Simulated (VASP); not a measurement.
# MnO2 in VASP: relaxation of the atoms with PBE+D3(BJ)

Aim: the relaxation of the atoms of MnO2 with PBE+D3(BJ).

All numbers are computed with VASP 6.6.1; they aren't measurements. Logs are shortened: lines on timing, memory, paths and dates and some standing lists are left out, and cuts for length are marked.

## (1) The cell of the first run

The cell holds a slab with vacuum, 3 atoms: a = 2.646 Å, b = 2.646 Å, c = 19.253 Å, α = 90.00°, β = 90.00°, γ = 120.00°.

## (2) Relaxation of the atoms, PBE+D3(BJ), collinear spin, ferromagnetic start

INCAR reads:

```
SYSTEM = MnO2
PREC = Accurate ; ENCUT = 520
EDIFF = 1E-7 ; ISMEAR = 0
SIGMA = 0.05 ; LREAL = .False.
LASPH = .True. ; NELM = 200
ALGO = Normal ; ISIF = 2
LWAVE = .False. ; LCHARG = .False.
ISPIN = 2 ; MAGMOM = 0.94 0 0
LORBIT = 11 ; LMAXMIX = 4
LDIPOL = .True. ; IDIPOL = 3
DIPOL = 0.5 0.5 0.500 ; GGA = PE
IVDW = 12 ; IBRION = 2
NSW = 60 ; EDIFFG = -0.04
GGA_COMPAT = .False. ; NELMIN = 4
NELMDL = -8
```

KPOINTS reads:

```
regular mesh
0
Gamma
  12 12 1
  0 0 0
```

POSCAR reads:

```
MnO2
1.0
    2.6459023262      0.0000000000      0.0000000000
   -1.3229511631      2.2914186305      0.0000000000
    0.0000000000      0.0000000000     19.2528039551
Mn O
1 2
Direct
    0.0000000000      0.0000000000      0.5000000000
    0.3333333333      0.6666666667      0.5585058665
    0.3333333333      0.6666666667      0.4414941335
```

Potentials or basis: VASP PAW PBE potentials, release 64 (Mn_pv, O).

Run with:

```bash
> cat potpaw_PBE.64/Mn_pv/POTCAR potpaw_PBE.64/O/POTCAR > POTCAR
> mpirun -np 1 vasp_std > vasp.out
```

OUTCAR:

```text
SYSTEM = MnO2
   PREC = Accurate
   ENCUT = 520
   EDIFF = 1E-7
   ISMEAR = 0
   LREAL = .False.
   LASPH = .True.
   NELM = 200
   ISIF = 2
   ISPIN = 2
   LORBIT = 11
   GGA = PE
   IVDW = 12
   IBRION = 2
   NSW = 60
   EDIFFG = -0.04
   NELMIN = 4
   NELMDL = -8
 IVDW          = 12

 ion  position               nearest neighbor table
   1  0.000  0.000  0.500-   2 1.90   3 1.90   2 1.90   3 1.90   2 1.90   3 1.90
   2  0.333  0.667  0.559-   1 1.90   1 1.90   1 1.90
   3  0.333  0.667  0.441-   1 1.90   1 1.90   1 1.90

  LATTYP: Found a hexagonal cell.
 ALAT       =     2.6459023262
 C/A-ratio  =     7.2764605724

  Lattice vectors:

 A1 = (   2.6459023262,   0.0000000000,   0.0000000000)
 A2 = (  -1.3229511631,   2.2914186305,   0.0000000000)
 A3 = (   0.0000000000,   0.0000000000,  19.2528039551)

Analysis of symmetry for initial positions (statically):
=====================================================================
 Subroutine PRICEL returns:
 Original cell was already a primitive cell.

 Routine SETGRP: Setting up the symmetry group for a
 hexagonal supercell.

 Subroutine GETGRP returns: Found 12 space group operations
 (whereof 12 operations were pure point group operations)
 out of a pool of 24 trial point group operations.

The static configuration has the point symmetry D_3h.

Analysis of symmetry for dynamics (positions and initial velocities):
=====================================================================
 Subroutine PRICEL returns:
 Original cell was already a primitive cell.

 Routine SETGRP: Setting up the symmetry group for a
 hexagonal supercell.

 Subroutine GETGRP returns: Found 12 space group operations
 (whereof 12 operations were pure point group operations)
 out of a pool of 24 trial point group operations.

The dynamic configuration has the point symmetry D_3h.

Analysis of structural, dynamic, and magnetic symmetry:
=====================================================================
 Subroutine PRICEL returns:
 Original cell was already a primitive cell.

 Routine SETGRP: Setting up the symmetry group for a
 hexagonal supercell.

 Subroutine GETGRP returns: Found 12 space group operations
 (whereof 12 operations were pure point group operations)
 out of a pool of 24 trial point group operations.

The overall configuration has the point symmetry D_3h.

 Subroutine INISYM returns: Found 12 space group operations
 (whereof 12 operations are pure point group operations),
 and found     1 'primitive' translations

----------------------------------------------------------------------------------------

                                     Primitive cell

  volume of cell :     116.7272

  direct lattice vectors                    reciprocal lattice vectors
     2.645902326  0.000000000  0.000000000     0.377942901  0.218205435  0.000000000
    -1.322951163  2.291418630  0.000000000     0.000000000  0.436410871  0.000000000
     0.000000000  0.000000000 19.252803955     0.000000000  0.000000000  0.051940486

  length of vectors
     2.645902326  2.645902326 19.252803955     0.436410871  0.436410871  0.051940486

  position of ions in fractional coordinates (direct lattice)
     0.000000000  0.000000000  0.500000000
     0.333333333  0.666666667  0.558505866
     0.333333333  0.666666667  0.441494134

  ion indices of the primitive-cell ions
   primitive index   ion index
                 1           1
                 2           2
                 3           3

----------------------------------------------------------------------------------------

 KPOINTS: regular mesh

Automatic generation of k-mesh.
 Grid dimensions read from file:
 generate k-points for:   12   12    1

 Generating k-lattice:

  Cartesian coordinates                     Fractional coordinates (reciprocal lattice)
     0.031495242  0.018183786  0.000000000     0.083333333  0.000000000  0.000000000
     0.000000000  0.036367573  0.000000000     0.000000000  0.083333333  0.000000000
     0.000000000  0.000000000  0.051940486     0.000000000  0.000000000  1.000000000

  Length of vectors
     0.036367573  0.036367573  0.051940486

  Shift w.r.t. Gamma in fractional coordinates (k-lattice)
     0.000000000  0.000000000  0.000000000

 Subroutine IBZKPT returns following result:
 ===========================================

 Found     19 irreducible k-points:

 Following reciprocal coordinates:
            Coordinates               Weight
  0.000000  0.000000  0.000000      1.000000
  0.083333  0.000000  0.000000      6.000000
  0.166667  0.000000  0.000000      6.000000
  0.250000  0.000000  0.000000      6.000000
  0.333333  0.000000  0.000000      6.000000
  0.416667  0.000000  0.000000      6.000000
[... 11 lines left out ...]
  0.333333  0.250000  0.000000     12.000000
  0.333333  0.333333  0.000000      2.000000
   k-points           NKPTS =     19   k-points in BZ     NKDIM =     19   number of bands    NBANDS=     16
   number of dos      NEDOS =    301   number of ions     NIONS =      3
   total plane-waves  NPLWV =  57600
   dimension x,y,z NGX =    20 NGY =   20 NGZ =  144
   dimension x,y,z NGXF=    40 NGYF=   40 NGZF=  288
   ions per type =               1   2
   NGX,Y,Z   is equivalent  to a cutoff of  12.57, 12.57, 12.43 a.u.
   NGXF,Y,Z  is equivalent  to a cutoff of  25.13, 25.13, 24.87 a.u.
 SYSTEM =  MnO2
   PREC   = accura    normal or accurate (medium, high low for compatibility)
   ISTART =      0    job   : 0-new  1-cont  2-samecut
   ICHARG =      2    charge: 1-file 2-atom 10-const
   ISPIN  =      2    spin polarized calculation?
   LNONCOLLINEAR =      F non collinear calculations
   LSORBIT =      F    spin-orbit coupling
   LASPH  =      T    aspherical Exc in radial PAW
   ENCUT  =  520.0 eV  38.22 Ry    6.18 a.u.   4.92  4.92 35.80*2*pi/ulx,y,z
   NELM   =    200;   NELMIN=  4; NELMDL= -8     # of ELM steps
   EDIFF  = 0.1E-06   stopping-criterion for ELM
   LREAL  =      F    real-space projection
   EDIFFG = -.4E-01   stopping-criterion for IOM
   NSW    =     60    number of steps for IOM
   IBRION =      2    ionic relax: 0-MD 1-quasi-New 2-CG
   NFREE  =      1    steps in history (QN), initial steepest desc. (CG)
   ISIF   =      2    stress and relaxation
   ISYM   =      2    0-nonsym 1-usesym 2-fastsym
   POTIM  = 0.5000    time-step for ionic-motion
   TEBEG  =    0.0;   TEEND  =   0.0 temperature during run
   PSTRESS=    0.0 pullay stress
   NELECT =      25.0000    total number of electrons
   NUPDOWN=      -1.0000    fix difference up-down
   EMIN   =  10.00;   EMAX   =-10.00  energy-range for DOS
   EFERMI =   0.00;   METHOD = LEGACY
   ISMEAR =     0;   SIGMA  =   0.05  broadening in eV -4-tet -1-fermi 0-gaus
   EFERMI_NEDOS =   21; number of points for ismear=-14 and -15
   IALGO  =     38    algorithm
   IMIX   =      4    mixing-type and parameters
     AMIX     =   0.40;   BMIX     =  1.00
     AMIX_MAG =   1.60;   BMIX_MAG =  1.00
  volume/ion in A,a.u.               =      38.91       262.57
  Fermi-wavevector in a.u.,A,eV,Ry     =   0.979484  1.850957 13.053283  0.959389
  Thomas-Fermi vector in A             =   2.110341
   LORBIT       =     11    0 simple, 1 ext, 2 COOP (PROOUT), +10 PAW based schemes
   GGA     = PE    functional components
   LHFCALC =     F    Hartree Fock is set to
   AEXX    =    0.0000 exact exchange contribution
   IVDW    =    12    specifies the selected vdW correction
   LEPSILON=     F    determine dielectric tensor
   LRPA    =     F    only Hartree local field effects (RPA)
 conjugate gradient relaxation of ions
 spin polarized calculation
 Gauss-broadening in eV      SIGMA  =   0.05
  energy-cutoff  :      520.00
  volume of cell :      116.73
 maximum number of plane-waves:      3201
 NGX is ok and might be reduce to    20
   NGX =  9   NGY =  9   NGZ = 71

--------------------------------------- Ionic step        1  -------------------------------------------

 number of electron      24.9999997 magnetization       0.9665808

 Free energy of the ion-electron system (eV)
  ---------------------------------------------------
  ext. energy  EPLUGINS =         0.00000000
  ---------------------------------------------------
  free energy    TOTEN  =       -22.59333867 eV

  energy without entropy =      -22.59153560  energy(sigma->0) =      -22.59243713

------------------------ aborting loop because EDIFF is reached ----------------------------------------

 Edisp (eV)   -0.30756

 E8    (eV) :    -0.1175
[... 73 lines left out ...]
--------------------------------------- Ionic step        3  -------------------------------------------

 number of electron      24.9999995 magnetization       0.9722595

 dipolmoment           0.000000      0.000000      0.000000 electrons x Angstroem

 Free energy of the ion-electron system (eV)
  ---------------------------------------------------
  ext. energy  EPLUGINS =         0.00000000
  ---------------------------------------------------
  free energy    TOTEN  =       -22.59540414 eV

  energy without entropy =      -22.59372581  energy(sigma->0) =      -22.59456497

 E-fermi :  -3.7943     XC(G=0):  -3.3540

 val. band max:       -3.8345224663   @ k =   0.3333   0.0833   0.0000
 cond. band min:      -3.7760596560   @ k =   0.2500   0.0000   0.0000
 fundamental gap:      0.0584628103
 Fermi energy:        -3.7943457943

 spin component 1

 k-point     1 :       0.0000    0.0000    0.0000
  band No.  band energies     occupation
      1     -53.9569      1.00000
      2     -53.8690      1.00000
      3     -53.8690      1.00000
      4     -24.7598      1.00000
      5     -22.9091      1.00000
      6     -11.2636      1.00000
[... 337 lines left out ...]
      2     -54.0844      1.00000
      3     -53.8839      1.00000
      4     -23.0916      1.00000
      5     -22.2895      1.00000
      6     -11.1436      1.00000
[... 8 lines left out ...]
     15      -2.4999      0.00000
     16      -1.9806      0.00000
 Fermi energy:        -3.7943457943

 spin component 2

 k-point     1 :       0.0000    0.0000    0.0000
  band No.  band energies     occupation
      1     -52.9040      1.00000
      2     -52.6549      1.00000
      3     -52.6549      1.00000
      4     -24.7826      1.00000
      5     -22.9458      1.00000
      6     -11.0240      1.00000
[... 340 lines left out ...]
      5     -22.3281      1.00000
      6     -10.9506      1.00000
[... 8 lines left out ...]
     15      -2.0204      0.00000
     16      -1.4556      0.00000

------------------------ aborting loop because EDIFF is reached ----------------------------------------

 vacuum level on the upper side and lower side of the slab       (xc-potential included)        -0.005        -0.005

 Edisp (eV)   -0.30718

 E8    (eV) :    -0.1174

  FORCE on cell =-STRESS in cart. coord.  units (eV):
  Direction    XX          YY          ZZ          XY          YZ          ZX
  --------------------------------------------------------------------------------------
  -------------------------------------------------------------------------------------
  Total       0.16911     0.16911    -0.05624     0.00000     0.00000    -0.00000
  in kB       2.32118     2.32118    -0.77195     0.00000     0.00000    -0.00000
  external pressure =        1.29 kB  Pullay stress =        0.00 kB
[... 18 lines left out ...]
  FREE ENERGIE OF THE ION-ELECTRON SYSTEM (eV)
  ---------------------------------------------------
  free  energy   TOTEN  =       -22.9025822979 eV

  energy  without entropy=      -22.9009039690  energy(sigma->0) =      -22.90174313

 reached required accuracy - stopping structural energy minimisation

 vacuum level on the upper side and lower side of the slab         2.993         2.993

 total charge

# of ion       s       p       d       tot
------------------------------------------
    1        0.358   6.477   5.140  11.974
    2        1.598   3.339   0.000   4.937
    3        1.598   3.339   0.000   4.937
--------------------------------------------------
tot          3.553  13.156   5.140  21.849

 magnetization (x)

# of ion       s       p       d       tot
------------------------------------------
    1        0.009   0.009   1.022   1.039
    2        0.001  -0.030   0.000  -0.030
    3        0.001  -0.030   0.000  -0.030
--------------------------------------------------
tot          0.010  -0.052   1.022   0.980
```

Wall time 12 min (1 thread of Intel Xeon 8259CL, shared host); peak memory 0.31 GiB.

Results:

```yaml
Free_energy: -22.9026 eV
Energy_gained_by_relaxing: 0.6 meV/atom
Ionic_steps: 3
Band_gap_on_the_k_mesh: zero (filled and empty bands overlap)
Net_moment: 0.97 μB per cell
Site_moments: Mn +1.04; O -0.03 μB
Valence_electrons_inside_the_program's_atomic_spheres: Mn 11.97; O 4.94
Dispersion_energy_per_atom: -0.102 eV
```

Step by step:
```csv
step,energy change (eV),largest force (eV/Å),pressure (GPa)
1,0.0000,0.2242,0.48
2,-0.0014,0.0985,-0.02
3,-0.0017,0.0004,0.13
```

Final structure:
```yaml
crystal:
  lattice:
    - [2.64590, 0.00000, 0.00000]
    - [-1.32295, 2.29142, 0.00000]
    - [0.00000, 0.00000, 19.25280]
  atoms:
    - { symbol: Mn, position: [0.00000, 0.00000, 0.50000] }
    - { symbol: O, position: [0.33333, 0.66667, 0.55890] }
    - { symbol: O, position: [0.33333, 0.66667, 0.44110] }
```

Caveat: semilocal functionals often make such compounds metallic where correlation or magnetic order opens a gap, which also shifts bond lengths. With open d or f shells a metallic result of PBE can be an artefact of self-interaction; +U or a hybrid may open a gap.

The gap in the log of VASP goes by the Fermi energy; the results here count the filled bands.